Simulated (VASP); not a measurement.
# K2TaH6 (I4/mmm) in VASP: notebook

K2TaH6 is run at these levels: PBE; tasks: relaxation of cell and atoms, single point.

Everything below comes from runs of VASP 6.6.1. Logs are shortened: lines on timing, memory, paths and dates and some standing lists are left out, and cuts for length are marked.

## (1) The cell of the first run

The structure is tetragonal, space group I4/mmm (No. 139). Conventional cell: a = 6.310 Å, b = 6.310 Å, c = 6.488 Å, α = 90.00°, β = 90.00°, γ = 90.00°. K (site symmetry -4m2) has 12 H at 2.79 to 3.22 Å and 2 K at 3.24 Å and 4 Ta at 3.55 Å within 3.7 Å. Ta (site symmetry 4/mmm) has 6 H at 1.84 to 2.27 Å within 2.4 Å. H (site symmetry m2m) has 1 Ta at 1.84 Å within 2.4 Å. Within 2.6 Å of H (site symmetry 4mm) lie 1 H at 1.95 Å and 1 Ta at 2.27 Å.

The cell was generated, and may not be a known phase.

## (2) Relaxation of cell and atoms, PBE

The input, INCAR:

```
SYSTEM = K2TaH6
PREC     = Accurate       ! precision mode
ENCUT    = 600            ! plane-wave cutoff, eV
EDIFF    = 1E-6           ! SCF threshold, eV
ISMEAR   = 0              ! smearing method
SIGMA    = 0.1            ! smearing width, eV
LREAL    = .False.        ! projectors in reciprocal space
LASPH    = .True.         ! aspherical terms in the spheres
NELM     = 100            ! most SCF steps
ALGO     = Normal         ! electronic algorithm
ISIF     = 3              ! what is computed and relaxed
LWAVE    = .False.        ! write WAVECAR
LCHARG   = .False.        ! write CHGCAR
GGA      = PE             ! functional
IBRION   = 2              ! ionic algorithm
NSW      = 90             ! ionic steps
EDIFFG   = -0.04          ! ionic threshold
```

The input, KPOINTS:

```
Automatic mesh
0
Gamma
  4 4 4
  0 0 0
```

The input, POSCAR:

```
K2TaH6
1.0
   -3.1549339300      3.1549339300      3.2437506700
    3.1549339300     -3.1549339300      3.2437506700
    3.1549339300      3.1549339300     -3.2437506700
K Ta H
2 1 6
Direct
    0.7500000000      0.2500000000      0.5000000000
    0.2500000000      0.7500000000      0.5000000000
    0.0000000000      0.0000000000      0.0000000000
    0.7937900100      0.7937900100      0.5875800300
    0.7937900100      0.2062099900      0.0000000000
    0.2062099900      0.2062099900      0.4124199700
    0.2062099900      0.7937900100      0.0000000000
    0.6500600000      0.6500600000      0.0000000000
    0.3499400000      0.3499400000      0.0000000000
```

Potentials or basis: VASP PAW PBE potentials, release 64 (K_sv, Ta_pv, H).

Command:

```console
$ cat potpaw_PBE.64/K_sv/POTCAR potpaw_PBE.64/Ta_pv/POTCAR potpaw_PBE.64/H/POTCAR > POTCAR
$ mpirun -np 1 vasp_std > vasp.out
```

OUTCAR:

```text
SYSTEM = K2TaH6
   PREC = Accurate
   ENCUT = 600
   EDIFF = 1E-6
   ISMEAR = 0
   LREAL = .False.
   LASPH = .True.
   NELM = 100
   ISIF = 3
   GGA = PE
   IBRION = 2
   NSW = 90
   EDIFFG = -0.04

 ion  position               nearest neighbor table
   1  0.750  0.250  0.500-   2 3.24   2 3.24   3 3.55   3 3.55   3 3.55   3 3.55
   2  0.250  0.750  0.500-   1 3.24   1 3.24   3 3.55   3 3.55   3 3.55   3 3.55
   3  0.000  0.000  0.000-   4 1.84   6 1.84   5 1.84   7 1.84   1 3.55   2 3.55   1 3.55   2 3.55
                             1 3.55   2 3.55   1 3.55   2 3.55
   4  0.794  0.794  0.588-   3 1.84
   5  0.794  0.206  0.000-   3 1.84
   6  0.206  0.206  0.412-   3 1.84
   7  0.206  0.794  0.000-   3 1.84
   8  0.650  0.650  0.000-
   9  0.350  0.350  0.000-

  LATTYP: Found a body centered tetragonal cell.
 ALAT       =     6.3098678600
 C/A-ratio  =     1.0281516957

  Lattice vectors:

 A1 = (  -3.1549339300,   3.1549339300,   3.2437506700)
 A2 = (   3.1549339300,  -3.1549339300,   3.2437506700)
 A3 = (   3.1549339300,   3.1549339300,  -3.2437506700)

Analysis of symmetry for initial positions (statically):
=====================================================================
 Subroutine PRICEL returns:
 Original cell was already a primitive cell.

 Routine SETGRP: Setting up the symmetry group for a
 body centered tetragonal supercell.

 Subroutine GETGRP returns: Found 16 space group operations
 (whereof 16 operations were pure point group operations)
 out of a pool of 16 trial point group operations.

The static configuration has the point symmetry D_4h.

Analysis of symmetry for dynamics (positions and initial velocities):
=====================================================================
 Subroutine PRICEL returns:
 Original cell was already a primitive cell.

 Routine SETGRP: Setting up the symmetry group for a
 body centered tetragonal supercell.

 Subroutine GETGRP returns: Found 16 space group operations
 (whereof 16 operations were pure point group operations)
 out of a pool of 16 trial point group operations.

The dynamic configuration has the point symmetry D_4h.

 Subroutine INISYM returns: Found 16 space group operations
 (whereof 16 operations are pure point group operations),
 and found     1 'primitive' translations

----------------------------------------------------------------------------------------

                                     Primitive cell

  volume of cell :     129.1481

  direct lattice vectors                    reciprocal lattice vectors
    -3.154933930  3.154933930  3.243750670     0.000000000  0.158481924  0.154142550
     3.154933930 -3.154933930  3.243750670     0.158481924  0.000000000  0.154142550
     3.154933930  3.154933930 -3.243750670     0.158481924  0.158481924  0.000000000

  length of vectors
     5.516260927  5.516260927  5.516260927     0.221080180  0.221080180  0.224127287

  position of ions in fractional coordinates (direct lattice)
     0.750000000  0.250000000  0.500000000
     0.250000000  0.750000000  0.500000000
     0.000000000  0.000000000  0.000000000
     0.793790010  0.793790010  0.587580030
     0.793790010  0.206209990  0.000000000
     0.206209990  0.206209990  0.412419970
     0.206209990  0.793790010  0.000000000
     0.650060000  0.650060000  0.000000000
     0.349940000  0.349940000  0.000000000

  ion indices of the primitive-cell ions
   primitive index   ion index
                 1           1
                 2           2
                 3           3
                 4           4
                 5           5
                 6           6
                 7           7
                 8           8
                 9           9

----------------------------------------------------------------------------------------

 KPOINTS: Automatic mesh

Automatic generation of k-mesh.
 Grid dimensions read from file:
 generate k-points for:    4    4    4

 Generating k-lattice:

  Cartesian coordinates                     Fractional coordinates (reciprocal lattice)
     0.000000000  0.039620481  0.038535638     0.250000000  0.000000000 -0.000000000
     0.039620481  0.000000000  0.038535638     0.000000000  0.250000000 -0.000000000
     0.039620481  0.039620481  0.000000000     0.000000000  0.000000000  0.250000000

  Length of vectors
     0.055270045  0.055270045  0.056031822

  Shift w.r.t. Gamma in fractional coordinates (k-lattice)
     0.000000000  0.000000000  0.000000000

 Subroutine IBZKPT returns following result:
 ===========================================

 Found     13 irreducible k-points:

 Following reciprocal coordinates:
            Coordinates               Weight
  0.000000  0.000000  0.000000      1.000000
  0.250000 -0.000000  0.000000      8.000000
  0.500000 -0.000000  0.000000      4.000000
  0.250000  0.250000  0.000000      8.000000
  0.500000  0.250000  0.000000     16.000000
 -0.250000  0.250000  0.000000      4.000000
  0.500000  0.500000  0.000000      2.000000
  0.250000  0.250000  0.250000      2.000000
 -0.250000  0.250000  0.250000      4.000000
  0.500000  0.500000  0.250000      4.000000
 -0.250000  0.500000  0.250000      8.000000
 -0.250000 -0.250000  0.250000      2.000000
  0.500000  0.500000  0.500000      1.000000
   k-points           NKPTS =     13   k-points in BZ     NKDIM =     13   number of bands    NBANDS=     22
   number of dos      NEDOS =    301   number of ions     NIONS =      9
   total plane-waves  NPLWV = 110592
   dimension x,y,z NGX =    48 NGY =   48 NGZ =   48
   dimension x,y,z NGXF=    96 NGYF=   96 NGZF=   96
   ions per type =               2   1   6
   NGX,Y,Z   is equivalent  to a cutoff of  14.47, 14.47, 14.47 a.u.
   NGXF,Y,Z  is equivalent  to a cutoff of  28.93, 28.93, 28.93 a.u.
 SYSTEM =  K2TaH6
   PREC   = accura    normal or accurate (medium, high low for compatibility)
   ISTART =      0    job   : 0-new  1-cont  2-samecut
   ICHARG =      2    charge: 1-file 2-atom 10-const
   ISPIN  =      1    spin polarized calculation?
   LNONCOLLINEAR =      F non collinear calculations
   LSORBIT =      F    spin-orbit coupling
   LASPH  =      T    aspherical Exc in radial PAW
   ENCUT  =  600.0 eV  44.10 Ry    6.64 a.u.  11.02 11.02 11.02*2*pi/ulx,y,z
   NELM   =    100;   NELMIN=  2; NELMDL= -5     # of ELM steps
   EDIFF  = 0.1E-05   stopping-criterion for ELM
   LREAL  =      F    real-space projection
   EDIFFG = -.4E-01   stopping-criterion for IOM
   NSW    =     90    number of steps for IOM
   IBRION =      2    ionic relax: 0-MD 1-quasi-New 2-CG
   NFREE  =      1    steps in history (QN), initial steepest desc. (CG)
   ISIF   =      3    stress and relaxation
   ISYM   =      2    0-nonsym 1-usesym 2-fastsym
   POTIM  = 0.5000    time-step for ionic-motion
   TEBEG  =    0.0;   TEEND  =   0.0 temperature during run
   PSTRESS=    0.0 pullay stress
   NELECT =      35.0000    total number of electrons
   NUPDOWN=      -1.0000    fix difference up-down
   EMIN   =  10.00;   EMAX   =-10.00  energy-range for DOS
   EFERMI =   0.00;   METHOD = LEGACY
   ISMEAR =     0;   SIGMA  =   0.10  broadening in eV -4-tet -1-fermi 0-gaus
   EFERMI_NEDOS =   21; number of points for ismear=-14 and -15
   IALGO  =     38    algorithm
   IMIX   =      4    mixing-type and parameters
     AMIX     =   0.40;   BMIX     =  1.00
     AMIX_MAG =   1.60;   BMIX_MAG =  1.00
  volume/ion in A,a.u.               =      14.35        96.84
  Fermi-wavevector in a.u.,A,eV,Ry     =   1.059420  2.002014 15.270782  1.122371
  Thomas-Fermi vector in A             =   2.194765
   LORBIT       =      0    0 simple, 1 ext, 2 COOP (PROOUT), +10 PAW based schemes
   GGA     = PE    functional components
   LHFCALC =     F    Hartree Fock is set to
   AEXX    =    0.0000 exact exchange contribution
   IVDW    =     0    specifies the selected vdW correction
   LEPSILON=     F    determine dielectric tensor
   LRPA    =     F    only Hartree local field effects (RPA)
 conjugate gradient relaxation of ions
 non-spin polarized calculation
 Gauss-broadening in eV      SIGMA  =   0.10
  energy-cutoff  :      600.00
  volume of cell :      129.15
 maximum number of plane-waves:      4337
 NGX is ok and might be reduce to    48

--------------------------------------- Ionic step        1  -------------------------------------------

 number of electron      35.0000000 magnetization

 Free energy of the ion-electron system (eV)
  ---------------------------------------------------
  ext. energy  EPLUGINS =         0.00000000
  ---------------------------------------------------
  free energy    TOTEN  =       -31.11112942 eV

  energy without entropy =      -31.06030038  energy(sigma->0) =      -31.08571490

------------------------ aborting loop because EDIFF is reached ----------------------------------------

  FORCE on cell =-STRESS in cart. coord.  units (eV):
  Direction    XX          YY          ZZ          XY          YZ          ZX
  --------------------------------------------------------------------------------------
  -------------------------------------------------------------------------------------
  Total        3.4917317      3.4917317     -3.5688167      0.0000000      0.0000000      0.0000000
  in kB       43.3175073     43.3175073    -44.2738031      0.0000000      0.0000000      0.0000000
  external PRESSURE =      14.1204038 kB  Pullay stress =       0.0000000 kB
[... 110 lines left out ...]
  FREE ENERGIE OF THE ION-ELECTRON SYSTEM (eV)
  ---------------------------------------------------
  free  energy   TOTEN  =       -31.8300558992 eV

  energy  without entropy=      -31.7778055411  energy(sigma->0) =      -31.80393072

 E-fermi :   0.0073     XC(G=0):  -7.9049

 val. band max:       -0.0108690810   @ k =   0.5000  -0.0000   0.0000
 cond. band min:       0.0074123530   @ k =  -0.2500   0.2500   0.0000
 fundamental gap:      0.0182814340
 Fermi energy:         0.0073092941

 k-point     1 :       0.0000    0.0000    0.0000
  band No.  band energies     occupation
      1     -35.4372      2.00000
      2     -35.2840      2.00000
      3     -35.2840      2.00000
      4     -30.4181      2.00000
      5     -30.3094      2.00000
      6     -14.4089      2.00000
[... 314 lines left out ...]
     21       3.3311      0.00000
     22       4.3029      0.00000

[... ionic steps 4 to 20 ...]

--------------------------------------- Ionic step       21  -------------------------------------------

 number of electron      35.0000004 magnetization

------------------------ aborting loop because EDIFF is reached ----------------------------------------
[... 81 lines left out ...]
--------------------------------------- Ionic step       23  -------------------------------------------

 number of electron      35.0000002 magnetization

 Free energy of the ion-electron system (eV)
  ---------------------------------------------------
  ext. energy  EPLUGINS =         0.00000000
  ---------------------------------------------------
  free energy    TOTEN  =       -32.82426432 eV

  energy without entropy =      -32.76812417  energy(sigma->0) =      -32.79619425

 E-fermi :  -0.5376     XC(G=0):  -7.2777

 val. band max:       -0.5426661810   @ k =   0.5000  -0.0000   0.0000
 cond. band min:      -0.4876364229   @ k =   0.5000   0.5000   0.2500
 fundamental gap:      0.0550297581
 Fermi energy:        -0.5375532607

 k-point     1 :       0.0000    0.0000    0.0000
  band No.  band energies     occupation
      1     -35.9796      2.00000
      2     -35.9617      2.00000
      3     -35.9617      2.00000
      4     -30.7650      2.00000
      5     -30.7522      2.00000
      6     -14.3048      2.00000
[... 350 lines left out ...]
  FREE ENERGIE OF THE ION-ELECTRON SYSTEM (eV)
  ---------------------------------------------------
  free  energy   TOTEN  =       -32.8242643233 eV

  energy  without entropy=      -32.7681241680  energy(sigma->0) =      -32.79619425

 reached required accuracy - stopping structural energy minimisation
```

Run time: 21 min. Hardware: 1 thread of Intel Xeon 6975P-C (Granite Rapids), shared host; peak memory 0.37 GiB.

What came out:

```yaml
Free_energy: -32.8243 eV
Relaxed_volume: 17.97 Å³/atom
Relaxed_cell: a = 6.082 Å, b = 6.082 Å, c = 6.082 Å, α = 118.86°, β = 118.86°, γ = 91.98°
Space_group_after_relaxing_to_0.1_Å: I4/mmm (No. 139)
Energy_gained_by_relaxing: 190.3 meV/atom
Ionic_steps: 23
Pressure_after_relaxing: 0.0 GPa
Largest_force_after_relaxing: 0.039 eV/Å
Band_gap_on_the_k_mesh: zero (an odd number of electrons rules out a gap without spin polarisation)
```

Forces on the atoms (eV/Å):
```
K    0.000  0.000  0.000
K    0.000  0.000  0.000
Ta   0.000  0.000  0.000
H   -0.010 -0.010  0.000
H    0.010 -0.010  0.000
H    0.010  0.010  0.000
H   -0.010  0.010  0.000
H    0.000  0.000  0.039
H    0.000  0.000 -0.039
```

The path:
| step | energy change (eV) | largest force (eV/Å) | pressure (GPa) | volume (Å³) |
| --- | --- | --- | --- | --- |
| 1 | 0.0000 | 1.9570 | 1.41 | 129.15 |
| 2 | -0.4875 | 1.7214 | 0.11 | 131.46 |
| 3 | -0.7189 | 0.8028 | -0.35 | 134.92 |
| 4 | -0.7361 | 0.9379 | -0.44 | 134.11 |
| 5 | -0.9467 | 0.3316 | 1.62 | 134.17 |
| 6 | -0.9777 | 0.3110 | 2.87 | 134.19 |
| 7 | -1.1707 | 0.1607 | 2.57 | 139.32 |
| 8 | -1.3083 | 0.7821 | 2.53 | 148.80 |
| 9 | -1.4714 | 0.5428 | -0.56 | 162.05 |
| 10 | -1.4741 | 0.5785 | -0.90 | 163.92 |
| 11 | -1.5260 | 0.2498 | -0.65 | 164.84 |
| 12 | -1.5488 | 0.1785 | -0.31 | 165.84 |
| 13 | -1.5921 | 0.1872 | 0.07 | 165.57 |
| 14 | -1.6279 | 0.4548 | 1.06 | 164.62 |
| 15 | -1.6589 | 0.3736 | 0.59 | 166.12 |
| 16 | -1.6839 | 0.2265 | -0.22 | 168.84 |
| 17 | -1.6954 | 0.1040 | -0.35 | 168.64 |
| 18 | -1.6986 | 0.0260 | -0.45 | 168.47 |
| 19 | -1.7023 | 0.0682 | -0.27 | 167.18 |
| 20 | -1.7058 | 0.1583 | 0.12 | 164.51 |
| 21 | -1.7089 | 0.0981 | 0.09 | 163.80 |
| 22 | -1.7123 | 0.0572 | 0.02 | 162.00 |
| 23 | -1.7131 | 0.0389 | -0.05 | 161.69 |

Final structure:
```xyz
9
Lattice="-3.0930 3.0930 4.2252 3.0930 -3.0930 4.2252 3.0930 3.0930 -4.2252" Properties=species:S:1:pos:R:3 pbc="T T T"
K     0.0000    3.0930    2.1126
K     3.0930    0.0000    2.1126
Ta   -3.0930    3.0930    4.2252
H     1.7605    1.7605    4.2252
H    -1.7605    1.7605    4.2252
H     1.3325    1.3325    0.0000
H     1.7605   -1.7605    4.2252
H     0.0000    0.0000    6.5620
H     0.0000    0.0000    1.8885
```

Caveat: the volume moved by over 15 % at a fixed basis, so the end points are rough; spin-orbit coupling is left out, which moves the levels of the heavy elements; an odd number of electrons without spin polarisation forces a metal; a magnetic or distorted state may lie lower.

(Continued in part 2 of 2.)

The gap in the log of VASP goes by the Fermi energy; the results here count the filled bands.